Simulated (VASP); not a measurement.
# Cr (Im-3m) in VASP: further runs

The runs below take Cr through single point, relaxation of cell and atoms, with PBE.

All numbers are computed with VASP 6.6.1; they aren't measurements. Logs are shortened: lines on timing, memory, paths and dates and some standing lists are left out, and cuts for length are marked.

## Step 1: The cell of the first run

The structure is cubic, space group Im-3m (No. 229). The conventional cell has a = 2.848 Å, b = 2.848 Å, c = 2.848 Å, α = 90.00°, β = 90.00°, γ = 90.00°. Cr (site symmetry m-3m) has 14 Cr at 2.47 to 2.85 Å within 3.3 Å.

## Step 2: Single point, PBE

The input, INCAR:

```
SYSTEM = Cr
PREC     = Accurate       ! precision mode
ENCUT    = 520            ! plane-wave cutoff, eV
EDIFF    = 1E-6           ! SCF threshold, eV
ISMEAR   = 0              ! smearing method
SIGMA    = 0.1            ! smearing width, eV
LREAL    = .False.        ! projectors in reciprocal space
LASPH    = .True.         ! aspherical terms in the spheres
NELM     = 60             ! most SCF steps
ALGO     = Normal         ! electronic algorithm
ISIF     = 2              ! what is computed and relaxed
LWAVE    = .False.        ! write WAVECAR
LCHARG   = .False.        ! write CHGCAR
GGA      = PE             ! functional
NBANDS   = 12             ! bands
```

The input, KPOINTS:

```
Automatic mesh
0
Gamma
  28 28 28
  0 0 0
```

The input, POSCAR:

```
Cr
1.0
   -1.4240021837      1.4240021837      1.4240021837
    1.4240021837     -1.4240021837      1.4240021837
    1.4240021837      1.4240021837     -1.4240021837
Cr
1
Direct
    0.0000000000      0.0000000000      0.0000000000
```

Potentials or basis: VASP PAW PBE potentials, release 64 (Cr_pv).

Run with:

```console
$ cat potpaw_PBE.64/Cr_pv/POTCAR > POTCAR
$ mpirun -np 1 vasp_std > vasp.out
```

OUTCAR:

```text
SYSTEM = Cr
   PREC = Accurate
   ENCUT = 520
   EDIFF = 1E-6
   ISMEAR = 0
   LREAL = .False.
   LASPH = .True.
   NELM = 60
   ISIF = 2
   GGA = PE

 ion  position               nearest neighbor table
   1  0.000  0.000  0.000-

  LATTYP: Found a body centered cubic cell.
 ALAT       =     2.8480043674

  Lattice vectors:

 A1 = (  -1.4240021837,   1.4240021837,   1.4240021837)
 A2 = (   1.4240021837,  -1.4240021837,   1.4240021837)
 A3 = (   1.4240021837,   1.4240021837,  -1.4240021837)

Analysis of symmetry for initial positions (statically):
=====================================================================
 Subroutine PRICEL returns:
 Original cell was already a primitive cell.

 Routine SETGRP: Setting up the symmetry group for a
 body centered cubic supercell.

 Subroutine GETGRP returns: Found 48 space group operations
 (whereof 48 operations were pure point group operations)
 out of a pool of 48 trial point group operations.

The static configuration has the point symmetry O_h .

Analysis of symmetry for dynamics (positions and initial velocities):
=====================================================================
 Subroutine PRICEL returns:
 Original cell was already a primitive cell.

 Routine SETGRP: Setting up the symmetry group for a
 body centered cubic supercell.

 Subroutine GETGRP returns: Found 48 space group operations
 (whereof 48 operations were pure point group operations)
 out of a pool of 48 trial point group operations.

The dynamic configuration has the point symmetry O_h .

 Subroutine INISYM returns: Found 48 space group operations
 (whereof 48 operations are pure point group operations),
 and found     1 'primitive' translations

----------------------------------------------------------------------------------------

                                     Primitive cell

  volume of cell :      11.5503

  direct lattice vectors                    reciprocal lattice vectors
    -1.424002184  1.424002184  1.424002184     0.000000000  0.351123057  0.351123057
     1.424002184 -1.424002184  1.424002184     0.351123057  0.000000000  0.351123057
     1.424002184  1.424002184 -1.424002184     0.351123057  0.351123057  0.000000000

  length of vectors
     2.466444132  2.466444132  2.466444132     0.496562989  0.496562989  0.496562989

  position of ions in fractional coordinates (direct lattice)
     0.000000000  0.000000000  0.000000000

  ion indices of the primitive-cell ions
[... 75 lines left out ...]
   LREAL  =      F    real-space projection
   EDIFFG = 0.1E-04   stopping-criterion for IOM
   NSW    =      0    number of steps for IOM
   IBRION =     -1    ionic relax: 0-MD 1-quasi-New 2-CG
   NFREE  =      0    steps in history (QN), initial steepest desc. (CG)
   ISIF   =      2    stress and relaxation
   ISYM   =      2    0-nonsym 1-usesym 2-fastsym
   POTIM  = 0.5000    time-step for ionic-motion
   TEBEG  =    0.0;   TEEND  =   0.0 temperature during run
   PSTRESS=    0.0 pullay stress
   NELECT =      12.0000    total number of electrons
   NUPDOWN=      -1.0000    fix difference up-down
   EMIN   =  10.00;   EMAX   =-10.00  energy-range for DOS
   EFERMI =   0.00;   METHOD = LEGACY
   ISMEAR =     0;   SIGMA  =   0.10  broadening in eV -4-tet -1-fermi 0-gaus
   EFERMI_NEDOS =   21; number of points for ismear=-14 and -15
   IALGO  =     38    algorithm
   IMIX   =      4    mixing-type and parameters
     AMIX     =   0.40;   BMIX     =  1.00
     AMIX_MAG =   1.60;   BMIX_MAG =  1.00
  volume/ion in A,a.u.               =      11.55        77.95
  Fermi-wavevector in a.u.,A,eV,Ry     =   1.658077  3.133310 37.405383  2.749218
  Thomas-Fermi vector in A             =   2.745720
   LORBIT       =      0    0 simple, 1 ext, 2 COOP (PROOUT), +10 PAW based schemes
   GGA     = PE    functional components
   LHFCALC =     F    Hartree Fock is set to
   AEXX    =    0.0000 exact exchange contribution
   IVDW    =     0    specifies the selected vdW correction
   LEPSILON=     F    determine dielectric tensor
   LRPA    =     F    only Hartree local field effects (RPA)
 non-spin polarized calculation
 Gauss-broadening in eV      SIGMA  =   0.10
  energy-cutoff  :      520.00
  volume of cell :       11.55
 maximum number of plane-waves:       325
   NGX =  9   NGY =  9   NGZ =  9

 number of electron      11.9999994 magnetization

 Free energy of the ion-electron system (eV)
  ---------------------------------------------------
  ext. energy  EPLUGINS =         0.00000000
  ---------------------------------------------------
  free energy    TOTEN  =        -9.51791185 eV

  energy without entropy =       -9.51474575  energy(sigma->0) =       -9.51632880

 E-fermi :  11.0002     XC(G=0): -13.6745

 val. band max:       10.9855136923   @ k =  -0.2500   0.3571   0.1429
 cond. band min:      11.0009129197   @ k =   0.5000   0.5000   0.2857
 fundamental gap:      0.0153992274
 Fermi energy:        11.0002372774

 k-point     1 :       0.0000    0.0000    0.0000
  band No.  band energies     occupation
      1     -31.7563      2.00000
      2     -31.7563      2.00000
      3     -31.7563      2.00000
      4       3.1160      2.00000
      5      10.0597      2.00000
      6      10.0597      2.00000
      7      10.0597      2.00000
      8      12.1133      0.00000
      9      12.1133      0.00000
     10      18.0763      0.00000
     11      33.2763      0.00000
     12      33.2763      0.00000
[... 331 lines left out ...]
 k-point    24 :       0.3214    0.0357    0.0000
  band No.  band energies     occupation
      1     -32.4644      2.00000
      2     -31.9798      2.00000
      3     -31.7656      2.00000
      4       6.3861      2.00000
      5       8.8472      2.00000
      6      10.1083      2.00000
      7      11.9422      0.00000
      8      12.3583      0.00000
      9      12.8210      0.00000
     10      18.0746      0.00000
     11      24.5226      0.00000
     12      29.3141      0.00000

 [... further k-points ...]
[... 5 lines left out ...]
  --------------------------------------------------------------------------------------
  -------------------------------------------------------------------------------------
  Total       -0.0370248     -0.0370248     -0.0370248      0.0000000     -0.0000000      0.0000000
  in kB       -5.1358356     -5.1358356     -5.1358356      0.0000000     -0.0000000      0.0000000
  external PRESSURE =      -5.1358356 kB  Pullay stress =       0.0000000 kB

 VOLUME and BASIS-vectors are now :
 -----------------------------------------------------------------------------
  energy-cutoff  :      520.00
  volume of cell :       11.55
      direct lattice vectors                 reciprocal lattice vectors
    -1.424002184  1.424002184  1.424002184     0.000000000  0.351123057  0.351123057
     1.424002184 -1.424002184  1.424002184     0.351123057  0.000000000  0.351123057
     1.424002184  1.424002184 -1.424002184     0.351123057  0.351123057  0.000000000

 POSITION                                       TOTAL-FORCE (eV/Angst)
 -----------------------------------------------------------------------------------
      0.00000      0.00000      0.00000         0.000000      0.000000     -0.000000
 -----------------------------------------------------------------------------------
    total drift:                                0.000000      0.000000      0.000000

  FREE ENERGIE OF THE ION-ELECTRON SYSTEM (eV)
  ---------------------------------------------------
  free  energy   TOTEN  =        -9.5179118466 eV

  energy  without entropy=       -9.5147457530  energy(sigma->0) =       -9.51632880
```

OSZICAR:

```text
N       E                     dE             d eps       ncg     rms          rms(c)
DAV:   1     0.804812469559E+02    0.80481E+02   -0.71358E+03 15076   0.120E+03
DAV:   2    -0.994928098588E+01   -0.90431E+02   -0.87050E+02 15324   0.298E+02
DAV:   3    -0.111857868323E+02   -0.12365E+01   -0.12289E+01 16616   0.417E+01
DAV:   4    -0.111923029302E+02   -0.65161E-02   -0.65159E-02 15916   0.302E+00
DAV:   5    -0.111923797951E+02   -0.76865E-04   -0.76865E-04 16332   0.302E-01    0.129E+01
DAV:   6    -0.954502918931E+01    0.16474E+01   -0.43782E+00 15724   0.353E+01    0.201E+00
DAV:   7    -0.952808008026E+01    0.16949E-01   -0.52338E-02 15468   0.310E+00    0.106E+00
DAV:   8    -0.951796954619E+01    0.10111E-01   -0.26118E-03 16344   0.834E-01    0.137E-01
DAV:   9    -0.951791671546E+01    0.52831E-04   -0.56485E-04 15300   0.377E-01    0.381E-02
DAV:  10    -0.951791766339E+01   -0.94794E-06   -0.10429E-05 15832   0.509E-02    0.981E-03
DAV:  11    -0.951791175940E+01    0.59040E-05   -0.62664E-07  8500   0.124E-02    0.121E-03
DAV:  12    -0.951791184663E+01   -0.87228E-07   -0.23624E-08  7616   0.226E-03
   1 F= -.95179118E+01 E0= -.95163288E+01  d E =-.316609E-02
```

Run time: 76 s. Hardware: 1 thread of Intel Xeon Platinum 8259CL at 2.50GHz (Skylake/Cascade Lake), shared host; peak memory 0.19 GiB.

What came out:

- Free energy: -9.5179 eV
- Pressure: -0.5 GPa
- Band gap on the k mesh: zero (band 6 reaches 13.41 eV, above the bottom of band 7 at 10.06 eV)

Caveat: the run has no spin polarisation.

## Step 3: Relaxation of cell and atoms, PBE

This run uses another cell than the first one, of 11.51 Å³/atom, 0.997 times its volume.

The input, INCAR:

```
PREC = Accurate
ENCUT = 600
EDIFF = 1E-7
ISMEAR = 0
SIGMA = 0.1
LREAL = F
LASPH = T
NELM = 60
ALGO = Fast
ISIF = 3
LWAVE = F
LCHARG = F
GGA = PE
IBRION = 2
NSW = 100
EDIFFG = -0.01
```

The input, KPOINTS:

```
regular mesh
0
Gamma
  28 28 28
```

The input, POSCAR:

```
Cr
1.0
   -1.4225165203      1.4225165203      1.4225165203
    1.4225165203     -1.4225165203      1.4225165203
    1.4225165203      1.4225165203     -1.4225165203
Cr
1
Direct
    0.0000000000      0.0000000000      0.0000000000
```

Potentials or basis: VASP PAW PBE potentials, release 64 (Cr_pv).

Run with:

```console
$ cat potpaw_PBE.64/Cr_pv/POTCAR > POTCAR
$ mpirun -np 1 vasp_std > vasp.out
```

Run time: 2.5 min. Hardware: 1 thread of Intel Xeon Platinum 8259CL at 2.50GHz (Skylake/Cascade Lake), shared host; peak memory 0.21 GiB.

The run converged. Its results:

| Property | Result |
| --- | --- |
| Free energy | -9.5177 eV |
| Relaxed volume | 11.53 Å³/atom |
| Relaxed cell | a = 2.465 Å, b = 2.465 Å, c = 2.465 Å, α = 109.47°, β = 109.47°, γ = 109.47° |
| Space group after relaxing (to 0.05 Å) | Im-3m (No. 229) |
| Energy gained by relaxing | 0.0 meV/atom |
| Ionic steps | 3 |
| Pressure after relaxing | 0.0 GPa |
| Band gap on the k mesh | zero (band 6 reaches 13.45 eV, above the bottom of band 7 at 10.09 eV) |

Final structure:
```
CELL_PARAMETERS angstrom
-1.42299 1.42299 1.42299
1.42299 -1.42299 1.42299
1.42299 1.42299 -1.42299
ATOMIC_POSITIONS crystal
Cr 0.00000 0.00000 0.00000
```

Levels at points of the mesh, in eV from the Fermi level:
| k point | band 4 | band 5 | band 6 | band 7 | band 8 | band 9 |
| --- | --- | --- | --- | --- | --- | --- |
| (0.00, 0.00, 0.00) | -7.89 | -0.94 | -0.94 | -0.94 | 1.12 | 1.12 |
| (0.50, 0.00, 0.00) | -4.47 | -2.49 | 1.09 | 1.11 | 1.46 | 2.81 |
| (0.50, 0.50, 0.50) | -4.35 | -4.35 | 2.42 | 2.42 | 2.42 | 7.07 |

Caveat: the run has no spin polarisation.

## Step 4: Single point, PBE

The input, INCAR:

```
SYSTEM = Cr
PREC     = Accurate       ! precision mode
ENCUT    = 520            ! plane-wave cutoff, eV
EDIFF    = 1E-6           ! SCF threshold, eV
ISMEAR   = 0              ! smearing method
SIGMA    = 0.1            ! smearing width, eV
LREAL    = .FALSE.        ! projectors in reciprocal space
LASPH    = .TRUE.         ! aspherical terms in the spheres
NELM     = 60             ! most SCF steps
ALGO     = Fast           ! electronic algorithm
ISIF     = 2              ! what is computed and relaxed
LWAVE    = .FALSE.        ! write WAVECAR
LCHARG   = .TRUE.         ! write CHGCAR
GGA      = PE             ! functional
LELF     = .TRUE.         ! ELF
LVHAR    = .TRUE.       
NBANDS   = 12             ! bands
```

The input, KPOINTS:

```
regular mesh
0
G
  26 26 26
  0 0 0
```

The input, POSCAR:

```
Cr
1.0
   -1.4240753406      1.4240753406      1.4240753406
    1.4240753406     -1.4240753406      1.4240753406
    1.4240753406      1.4240753406     -1.4240753406
Cr
1
Direct
    0.0000000000      0.0000000000      0.0000000000
```

Potentials or basis: VASP PAW PBE potentials, release 64 (Cr_pv).

Run with:

```console
$ cat potpaw_PBE.64/Cr_pv/POTCAR > POTCAR
$ mpirun -np 1 vasp_std > vasp.out
```

OUTCAR:

```text
SYSTEM = Cr
   PREC = Accurate
   ENCUT = 520
   EDIFF = 1E-6
   ISMEAR = 0
   LREAL = .FALSE.
   LASPH = .TRUE.
   NELM = 60
   ISIF = 2
   GGA = PE

 ion  position               nearest neighbor table
   1  0.000  0.000  0.000-

  LATTYP: Found a body centered cubic cell.
 ALAT       =     2.8481506812

  Lattice vectors:

 A1 = (  -1.4240753406,   1.4240753406,   1.4240753406)
 A2 = (   1.4240753406,  -1.4240753406,   1.4240753406)
 A3 = (   1.4240753406,   1.4240753406,  -1.4240753406)

Analysis of symmetry for initial positions (statically):
=====================================================================
 Subroutine PRICEL returns:
 Original cell was already a primitive cell.

 Routine SETGRP: Setting up the symmetry group for a
 body centered cubic supercell.

 Subroutine GETGRP returns: Found 48 space group operations
 (whereof 48 operations were pure point group operations)
 out of a pool of 48 trial point group operations.

The static configuration has the point symmetry O_h .

Analysis of symmetry for dynamics (positions and initial velocities):
[... 160 lines left out ...]
 val. band max:       10.9627815239   @ k =  -0.3077   0.3462   0.2692
 cond. band min:      10.9691437290   @ k =  -0.3462   0.4231   0.2692
 fundamental gap:      0.0063622051
 Fermi energy:        10.9653174980

 k-point     1 :       0.0000    0.0000    0.0000
  band No.  band energies     occupation
      1     -31.7569      2.00000
      2     -31.7569      2.00000
      3     -31.7569      2.00000
      4       3.1144      2.00000
      5      10.0591      2.00000
      6      10.0591      2.00000
      7      10.0591      2.00000
      8      12.1124      0.00000
      9      12.1124      0.00000
     10      18.0762      0.00000
     11      33.2726      0.00000
     12      33.2726      0.00000
[... 331 lines left out ...]
 k-point    24 :       0.3846    0.0385    0.0000
  band No.  band energies     occupation
      1     -32.5912      2.00000
      2     -32.0231      2.00000
      3     -31.7679      2.00000
      4       6.5773      2.00000
      5       8.6426      2.00000
      6      10.9380      1.30087
      7      12.0767      0.00000
      8      12.4664      0.00000
      9      13.4957      0.00000
     10      18.0727      0.00000
     11      22.4199      0.00000
     12      28.4857      0.00000

 [... further k-points ...]
[... 5 lines left out ...]
  --------------------------------------------------------------------------------------
  -------------------------------------------------------------------------------------
  Total       -0.0212296     -0.0212296     -0.0212296      0.0000000      0.0000000      0.0000000
  in kB       -2.9443736     -2.9443736     -2.9443736      0.0000000      0.0000000      0.0000000
  external PRESSURE =      -2.9443736 kB  Pullay stress =       0.0000000 kB

 VOLUME and BASIS-vectors are now :
 -----------------------------------------------------------------------------
  energy-cutoff  :      520.00
  volume of cell :       11.55
      direct lattice vectors                 reciprocal lattice vectors
    -1.424075341  1.424075341  1.424075341     0.000000000  0.351105019  0.351105019
     1.424075341 -1.424075341  1.424075341     0.351105019  0.000000000  0.351105019
     1.424075341  1.424075341 -1.424075341     0.351105019  0.351105019  0.000000000

 POSITION                                       TOTAL-FORCE (eV/Angst)
 -----------------------------------------------------------------------------------
      0.00000      0.00000      0.00000         0.000000      0.000000      0.000000
 -----------------------------------------------------------------------------------
    total drift:                                0.000000      0.000000      0.000000

  FREE ENERGIE OF THE ION-ELECTRON SYSTEM (eV)
  ---------------------------------------------------
  free  energy   TOTEN  =        -9.5168288959 eV

  energy  without entropy=       -9.5127455113  energy(sigma->0) =       -9.51478720
```

OSZICAR:

```text
N       E                     dE             d eps       ncg     rms          rms(c)
DAV:   1     0.805611577270E+02    0.80561E+02   -0.71414E+03 12404   0.120E+03
DAV:   2    -0.996301788245E+01   -0.90524E+02   -0.87016E+02 12444   0.298E+02
DAV:   3    -0.111852269607E+02   -0.12222E+01   -0.12155E+01 13536   0.414E+01
DAV:   4    -0.111915607734E+02   -0.63338E-02   -0.63337E-02 13028   0.299E+00
DAV:   5    -0.111916377033E+02   -0.76930E-04   -0.76930E-04 13396   0.303E-01    0.129E+01
RMM:   6    -0.954153511795E+01    0.16501E+01   -0.40926E+00 13105   0.240E+01    0.197E+00
RMM:   7    -0.952670273293E+01    0.14832E-01   -0.67165E-02 13682   0.316E+00    0.107E+00
RMM:   8    -0.951752185948E+01    0.91809E-02   -0.95027E-03 14094   0.107E+00    0.255E-01
RMM:   9    -0.951681642268E+01    0.70544E-03   -0.23720E-03 14001   0.629E-01    0.421E-02
RMM:  10    -0.951683461808E+01   -0.18195E-04   -0.15680E-04 14444   0.188E-01    0.141E-02
RMM:  11    -0.951682876280E+01    0.58553E-05   -0.23611E-05 14430   0.680E-02    0.371E-03
RMM:  12    -0.951682889592E+01   -0.13313E-06   -0.21891E-06 10238   0.203E-02
   1 F= -.95168289E+01 E0= -.95147872E+01  d E =-.408338E-02
```

Wall time 49 s (1 thread of Intel Xeon Platinum 8259CL at 2.50GHz (Skylake/Cascade Lake), shared host); peak memory 0.17 GiB.

Results:

```yaml
Free_energy: -9.5168 eV
Pressure: -0.3 GPa
Band_gap_on_the_k_mesh: zero (band 6 reaches 13.41 eV, above the bottom of band 7 at 10.06 eV)
```

Caveat: the run has no spin polarisation.

[end of part 1 of 2]
